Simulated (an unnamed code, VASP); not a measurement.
Two plane-wave programs on Ru

INCAR

```
  PREC = Accurate
  ENCUT = 600
  EDIFF = 1E-7
  ISMEAR = -1
  SIGMA = 0.1
  LREAL = False
  LASPH = True
  NELM = 60
  ALGO = Normal
  ISIF = 3
  LWAVE = False
  LCHARG = False
  GGA = B5
  ALDAX = 1.0
  AGGAX = 1.0
  AGGAC = 1.0
  ALDAC = 0.0
  IBRION = 2
  NSW = 80
  EDIFFG = -0.01
```

The input KPOINTS:

```
Automatic mesh
0
Gamma
  13 13 4
```

POSCAR

```
Ru
1.0
    2.6763033576      0.0000000000      0.0000000000
   -1.3381516788      2.3177466960      0.0000000000
    0.0000000000      0.0000000000      8.7408067661
Ru
4
Direct
    0.0000000000      0.0000000000      0.0000000000
    0.0000000000      0.0000000000      0.5000000000
    0.3333333333      0.6666666667      0.2500000000
    0.6666666667      0.3333333333      0.7500000000
```

Input for the unnamed code:

```yaml
crystal:
  lattice:
    - [2.6763033576, 0.0, 0.0]
    - [-1.3381516788, 2.317746696, 0.0]
    - [0.0, 0.0, 8.7408067661]
  atoms:
    - { symbol: Ru, position: [0.0, 0.0, 0.0] }
    - { symbol: Ru, position: [0.0, 0.0, 0.5] }
    - { symbol: Ru, position: [0.3333333333, 0.6666666667, 0.25] }
    - { symbol: Ru, position: [0.6666666667, 0.3333333333, 0.75] }
hamiltonian:
  xc: blyp
  pseudopotentials:
    kind: paw
    paw:
      Ru: "pseudopotentials/Ru.paw"
basis:
  ecutwfc: 420
  fft_grid_basis: typed
kpoints:
  mp_grid: { grid: [13, 13, 4], shift: [0, 0, 0] }
magnetization:
  spin_polarized: false
scf:
  occupations: { method: fermi_dirac, width: 0.1 }
relax:
  max_steps: 60
  f_tol: 0.01
  cell: {}
```

Alike in both runs: task relaxation of cell and atoms; functional BLYP; k mesh 13 × 13 × 4; occupations fermi-dirac, width 0.1 eV; no spin polarisation.

|  | VASP | unnamed code |
| --- | --- | --- |
| version | VASP 6.6.1 | unnamed code |
| potentials or method | VASP PAW PBE potentials, release 64 (Ru_pv) | plane waves (420 eV) with PAW, scalar-relativistic |
| plane-wave cutoff (eV) | 600 | 420 |
| valence electrons in the cell | 56 | 64 |

|  | VASP | unnamed code | unnamed code less VASP |
| --- | --- | --- | --- |
| relaxed volume (Å³/atom) | 14.53 | 14.49 | -0.034 |
| relaxed length of the cell vector where the two differ most in proportion (Å) | 8.837 | 8.830 | -0.0072 |

VASP's potentials were made for PBE, not for BLYP. VASP's potentials hold 56 valence electrons a cell and the unnamed code's 64, so a difference there can come from the potentials and not from the codes.
